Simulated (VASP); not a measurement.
# GaN (n.b) in VASP: single point with PBE

Aim: the single point of GaN (n.b) with PBE.

Program: VASP 6.6.1. These are calculated values, not measurements. Logs are shortened: lines on timing, memory, paths and dates and some standing lists are left out, and cuts for length are marked.

### Step 1. The cell of the first run

The cell holds a slab with vacuum, 2 atoms: a = 3.277 Å, b = 3.277 Å, c = 21.720 Å, α = 90.00°, β = 90.00°, γ = 120.00°.

### Step 2. Single point, PBE

Input file INCAR:

```
SYSTEM = GaN
PREC     = Accurate       ! precision mode
ENCUT    = 520            ! plane-wave cutoff, eV
EDIFF    = 1E-6           ! SCF threshold, eV
ISMEAR   = 0              ! smearing method
SIGMA    = 0.04           ! smearing width, eV
LREAL    = .FALSE.        ! projectors in reciprocal space
LASPH    = .TRUE.         ! aspherical terms in the spheres
NELM     = 120            ! most SCF steps
ALGO     = Normal         ! electronic algorithm
ISIF     = 2              ! what is computed and relaxed
LWAVE    = .FALSE.        ! write WAVECAR
LCHARG   = .FALSE.        ! write CHGCAR
LDIPOL   = .TRUE.       
IDIPOL   = 3            
DIPOL    = 0.5 0.5 0.655
GGA      = PE             ! functional
NBANDS   = 16             ! bands
GGA_COMPAT= .FALSE.      
NELMDL   = -8
```

Input file KPOINTS:

```
regular mesh
0
G
  12 12 1
  0 0 0
```

Input file POSCAR:

```
GaN
1.0
    3.2765012303      0.0000000000      0.0000000000
   -1.6382506152      2.8375333010      0.0000000000
    0.0000000000      0.0000000000     21.7200000000
Ga N
1 1
Direct
    0.3333333333      0.6666666667      0.6544707821
    0.0000000000      0.0000000000      0.6554469553
```

Potentials or basis: VASP PAW PBE potentials, release 64 (Ga_d, N).

Started as:

```console
cat potpaw_PBE.64/Ga_d/POTCAR potpaw_PBE.64/N/POTCAR > POTCAR
mpirun -np 1 vasp_std > vasp.out
```

OUTCAR:

```text
SYSTEM = GaN
   PREC = Accurate
   ENCUT = 520
   EDIFF = 1E-6
   ISMEAR = 0
   LREAL = .FALSE.
   LASPH = .TRUE.
   NELM = 120
   ISIF = 2
   GGA = PE
   NELMDL = -8

 ion  position               nearest neighbor table
   1  0.333  0.667  0.654-   2 1.89   2 1.89   2 1.89
   2  0.000  0.000  0.655-   1 1.89   1 1.89   1 1.89

  LATTYP: Found a hexagonal cell.
 ALAT       =     3.2765012303
 C/A-ratio  =     6.6290223850

  Lattice vectors:

 A1 = (   3.2765012303,   0.0000000000,   0.0000000000)
 A2 = (  -1.6382506152,   2.8375333010,   0.0000000000)
 A3 = (   0.0000000000,   0.0000000000,  21.7200000000)

Analysis of symmetry for initial positions (statically):
=====================================================================
 Subroutine PRICEL returns:
 Original cell was already a primitive cell.

 Routine SETGRP: Setting up the symmetry group for a
 hexagonal supercell.

 Subroutine GETGRP returns: Found  6 space group operations
 (whereof  6 operations were pure point group operations)
 out of a pool of 24 trial point group operations.

The static configuration has the point symmetry C_3v.

Analysis of symmetry for dynamics (positions and initial velocities):
=====================================================================
 Subroutine PRICEL returns:
 Original cell was already a primitive cell.

 Routine SETGRP: Setting up the symmetry group for a
 hexagonal supercell.

 Subroutine GETGRP returns: Found  6 space group operations
 (whereof  6 operations were pure point group operations)
 out of a pool of 24 trial point group operations.

The dynamic configuration has the point symmetry C_3v.

 Subroutine INISYM returns: Found  6 space group operations
 (whereof  6 operations are pure point group operations),
 and found     1 'primitive' translations

----------------------------------------------------------------------------------------

                                     Primitive cell

  volume of cell :     201.9348

  direct lattice vectors                    reciprocal lattice vectors
     3.276501230  0.000000000  0.000000000     0.305203609  0.176209386  0.000000000
    -1.638250615  2.837533301  0.000000000     0.000000000  0.352418771  0.000000000
     0.000000000  0.000000000 21.720000000     0.000000000  0.000000000  0.046040516

  length of vectors
     3.276501230  3.276501230 21.720000000     0.352418771  0.352418771  0.046040516

  position of ions in fractional coordinates (direct lattice)
     0.333333333  0.666666667  0.654470782
     0.000000000  0.000000000  0.655446955

  ion indices of the primitive-cell ions
   primitive index   ion index
                 1           1
                 2           2

----------------------------------------------------------------------------------------

 KPOINTS: regular mesh

Automatic generation of k-mesh.
 Grid dimensions read from file:
 generate k-points for:   12   12    1

 Generating k-lattice:

  Cartesian coordinates                     Fractional coordinates (reciprocal lattice)
     0.025433634  0.014684115  0.000000000     0.083333333  0.000000000  0.000000000
     0.000000000  0.029368231  0.000000000     0.000000000  0.083333333  0.000000000
     0.000000000  0.000000000  0.046040516     0.000000000  0.000000000  1.000000000

  Length of vectors
     0.029368231  0.029368231  0.046040516

  Shift w.r.t. Gamma in fractional coordinates (k-lattice)
     0.000000000  0.000000000  0.000000000

 Subroutine IBZKPT returns following result:
 ===========================================

 Found     19 irreducible k-points:

 Following reciprocal coordinates:
            Coordinates               Weight
  0.000000  0.000000  0.000000      1.000000
  0.083333  0.000000  0.000000      6.000000
  0.166667  0.000000  0.000000      6.000000
  0.250000  0.000000  0.000000      6.000000
  0.333333  0.000000  0.000000      6.000000
  0.416667  0.000000  0.000000      6.000000
[... 11 lines left out ...]
  0.333333  0.250000  0.000000     12.000000
  0.333333  0.333333  0.000000      2.000000
   k-points           NKPTS =     19   k-points in BZ     NKDIM =     19   number of bands    NBANDS=     16
   number of dos      NEDOS =    301   number of ions     NIONS =      2
   total plane-waves  NPLWV =  93312
   dimension x,y,z NGX =    24 NGY =   24 NGZ =  162
   dimension x,y,z NGXF=    48 NGYF=   48 NGZF=  324
   ions per type =               1   1
   NGX,Y,Z   is equivalent  to a cutoff of  12.18, 12.18, 12.40 a.u.
   NGXF,Y,Z  is equivalent  to a cutoff of  24.35, 24.35, 24.80 a.u.
 SYSTEM =  GaN
   PREC   = accura    normal or accurate (medium, high low for compatibility)
   ISTART =      0    job   : 0-new  1-cont  2-samecut
   ICHARG =      2    charge: 1-file 2-atom 10-const
   ISPIN  =      1    spin polarized calculation?
   LNONCOLLINEAR =      F non collinear calculations
   LSORBIT =      F    spin-orbit coupling
   LASPH  =      T    aspherical Exc in radial PAW
   ENCUT  =  520.0 eV  38.22 Ry    6.18 a.u.   6.09  6.09 40.38*2*pi/ulx,y,z
   NELM   =    120;   NELMIN=  2; NELMDL= -8     # of ELM steps
   EDIFF  = 0.1E-05   stopping-criterion for ELM
   LREAL  =      F    real-space projection
   EDIFFG = 0.1E-04   stopping-criterion for IOM
   NSW    =      0    number of steps for IOM
   IBRION =     -1    ionic relax: 0-MD 1-quasi-New 2-CG
   NFREE  =      0    steps in history (QN), initial steepest desc. (CG)
   ISIF   =      2    stress and relaxation
   ISYM   =      2    0-nonsym 1-usesym 2-fastsym
   POTIM  = 0.5000    time-step for ionic-motion
   TEBEG  =    0.0;   TEEND  =   0.0 temperature during run
   PSTRESS=    0.0 pullay stress
   NELECT =      18.0000    total number of electrons
   NUPDOWN=      -1.0000    fix difference up-down
   EMIN   =  10.00;   EMAX   =-10.00  energy-range for DOS
   EFERMI =   0.00;   METHOD = LEGACY
   ISMEAR =     0;   SIGMA  =   0.04  broadening in eV -4-tet -1-fermi 0-gaus
   EFERMI_NEDOS =   21; number of points for ismear=-14 and -15
   IALGO  =     38    algorithm
   IMIX   =      4    mixing-type and parameters
     AMIX     =   0.40;   BMIX     =  1.00
     AMIX_MAG =   1.60;   BMIX_MAG =  1.00
  volume/ion in A,a.u.               =     100.97       681.36
  Fermi-wavevector in a.u.,A,eV,Ry     =   0.731300  1.381956  7.276382  0.534799
  Thomas-Fermi vector in A             =   1.823482
   LORBIT       =      0    0 simple, 1 ext, 2 COOP (PROOUT), +10 PAW based schemes
   GGA     = PE    functional components
   LHFCALC =     F    Hartree Fock is set to
   AEXX    =    0.0000 exact exchange contribution
   IVDW    =     0    specifies the selected vdW correction
   LEPSILON=     F    determine dielectric tensor
   LRPA    =     F    only Hartree local field effects (RPA)
 non-spin polarized calculation
 Gauss-broadening in eV      SIGMA  =   0.04
  energy-cutoff  :      520.00
  volume of cell :      201.93
 maximum number of plane-waves:      5490
   NGX = 13   NGY = 13   NGZ = 81

 dipolmoment           0.000000      0.000000     -0.000000 electrons x Angstroem

 number of electron      18.0000016 magnetization

 dipolmoment           0.000000      0.000000      0.006078 electrons x Angstroem

 Free energy of the ion-electron system (eV)
  ---------------------------------------------------
  ext. energy  EPLUGINS =         0.00000000
  ---------------------------------------------------
  free energy    TOTEN  =       -11.41192112 eV

  energy without entropy =      -11.41192112  energy(sigma->0) =      -11.41192112

 E-fermi :  -3.9379     XC(G=0):  -1.9985

 val. band max:       -4.1428480212   @ k =   0.3333   0.3333   0.0000
 cond. band min:      -2.3605687216   @ k =   0.0000   0.0000   0.0000
 fundamental gap:      1.7822792996
 Fermi energy:        -3.9379192562

 k-point     1 :       0.0000    0.0000    0.0000
  band No.  band energies     occupation
      1     -19.1928      2.00000
      2     -17.5904      2.00000
      3     -17.5904      2.00000
      4     -17.4251      2.00000
      5     -17.4251      2.00000
      6     -16.7060      2.00000
[... 8 lines left out ...]
     15       2.8117      0.00000
     16       3.1258      0.00000

 k-point     2 :       0.0833    0.0000    0.0000
  band No.  band energies     occupation
      1     -19.1480      2.00000
      2     -17.5962      2.00000
      3     -17.5742      2.00000
      4     -17.4319      2.00000
      5     -17.4261      2.00000
      6     -16.6648      2.00000
[... 8 lines left out ...]
     15       2.9531      0.00000
     16       3.1879      0.00000

 k-point     3 :       0.1667    0.0000    0.0000
  band No.  band energies     occupation
      1     -19.0305      2.00000
      2     -17.6066      2.00000
      3     -17.5294      2.00000
      4     -17.4502      2.00000
      5     -17.4289      2.00000
      6     -16.5372      2.00000
[... 8 lines left out ...]
     15       3.3448      0.00000
     16       3.3813      0.00000

 k-point     4 :       0.2500    0.0000    0.0000
  band No.  band energies     occupation
      1     -18.8857      2.00000
      2     -17.6080      2.00000
      3     -17.4746      2.00000
      4     -17.4672      2.00000
      5     -17.4323      2.00000
      6     -16.3136      2.00000
[... 8 lines left out ...]
     15       3.7244      0.00000
     16       3.8526      0.00000

 k-point     5 :       0.3333    0.0000    0.0000
  band No.  band energies     occupation
      1     -18.7654      2.00000
      2     -17.5948      2.00000
      3     -17.4985      2.00000
      4     -17.4372      2.00000
      5     -17.4016      2.00000
      6     -16.0032      2.00000
[... 8 lines left out ...]
     15       4.3062      0.00000
     16       4.3823      0.00000

 k-point     6 :       0.4167    0.0000    0.0000
  band No.  band energies     occupation
      1     -18.6954      2.00000
      2     -17.5771      2.00000
      3     -17.5156      2.00000
      4     -17.4397      2.00000
      5     -17.3537      2.00000
      6     -15.6883      2.00000
[... 8 lines left out ...]
     15       5.0277      0.00000
     16       5.2533      0.00000
[... 172 lines left out ...]
 k-point    16 :       0.4167    0.1667    0.0000
  band No.  band energies     occupation
      1     -18.6339      2.00000
      2     -17.5981      2.00000
      3     -17.5156      2.00000
      4     -17.4532      2.00000
      5     -17.3410      2.00000
      6     -15.4025      2.00000
[... 8 lines left out ...]
     15       6.1591      0.00000
     16       6.2222      0.00000

 k-point    17 :       0.2500    0.2500    0.0000
  band No.  band energies     occupation
      1     -18.6471      2.00000
      2     -17.6165      2.00000
      3     -17.5069      2.00000
      4     -17.4557      2.00000
      5     -17.3557      2.00000
      6     -15.5362      2.00000
[... 8 lines left out ...]
     15       5.1903      0.00000
     16       5.3845      0.00000

 k-point    18 :       0.3333    0.2500    0.0000
  band No.  band energies     occupation
      1     -18.6102      2.00000
      2     -17.6149      2.00000
      3     -17.5099      2.00000
      4     -17.4625      2.00000
      5     -17.3446      2.00000
      6     -15.3178      2.00000
[... 8 lines left out ...]
     15       6.0893      0.00000
     16       6.1753      0.00000

 k-point    19 :       0.3333    0.3333    0.0000
  band No.  band energies     occupation
      1     -18.5937      2.00000
      2     -17.6194      2.00000
      3     -17.5078      2.00000
      4     -17.4682      2.00000
      5     -17.3438      2.00000
      6     -15.2298      2.00000
[... 8 lines left out ...]
     15       6.7567      0.00000
     16       7.0578      0.00000

------------------------ aborting loop because EDIFF is reached ----------------------------------------

 vacuum level on the upper side and lower side of the slab       (xc-potential included)         0.048        -0.068

  FORCE on cell =-STRESS in cart. coord.  units (eV):
  Direction    XX          YY          ZZ          XY          YZ          ZX
  --------------------------------------------------------------------------------------
  -------------------------------------------------------------------------------------
  Total       -2.0408608     -2.0408608     -0.0134772      0.0000000      0.0000000     -0.0000000
  in kB      -16.1924602    -16.1924602     -0.1069297      0.0000000      0.0000000     -0.0000000
  external PRESSURE =     -10.8306167 kB  Pullay stress =       0.0000000 kB

 VOLUME and BASIS-vectors are now :
 -----------------------------------------------------------------------------
  energy-cutoff  :      520.00
  volume of cell :      201.93
      direct lattice vectors                 reciprocal lattice vectors
     3.276501230  0.000000000  0.000000000     0.305203609  0.176209386  0.000000000
    -1.638250615  2.837533301  0.000000000     0.000000000  0.352418771  0.000000000
     0.000000000  0.000000000 21.720000000     0.000000000  0.000000000  0.046040516

 POSITION                                       TOTAL-FORCE (eV/Angst)
 -----------------------------------------------------------------------------------
     -0.00000      1.89169     14.21511        -0.000000      0.000000      0.078889
      0.00000      0.00000     14.23631         0.000000     -0.000000     -0.078889
 -----------------------------------------------------------------------------------
    total drift:                               -0.000004      0.000003     -0.000502

  FREE ENERGIE OF THE ION-ELECTRON SYSTEM (eV)
  ---------------------------------------------------
  free  energy   TOTEN  =       -11.4119211180 eV

  energy  without entropy=      -11.4119211180  energy(sigma->0) =      -11.41192112

 vacuum level on the upper side and lower side of the slab         1.221         1.103
```

Run time: 74 s. Hardware: 1 thread of Intel Xeon Platinum 8488C (Sapphire Rapids), shared host; peak memory 0.31 GiB.

Results:

* Free energy: -11.4119 eV
* Largest force: 0.079 eV/Å
* Band gap on the k mesh: 1.78 eV, indirect (least direct gap 2.23 eV)

Forces in eV/Å, atoms in the order of the input:
```
Ga   0.000  0.000  0.079
N    0.000  0.000 -0.079
```
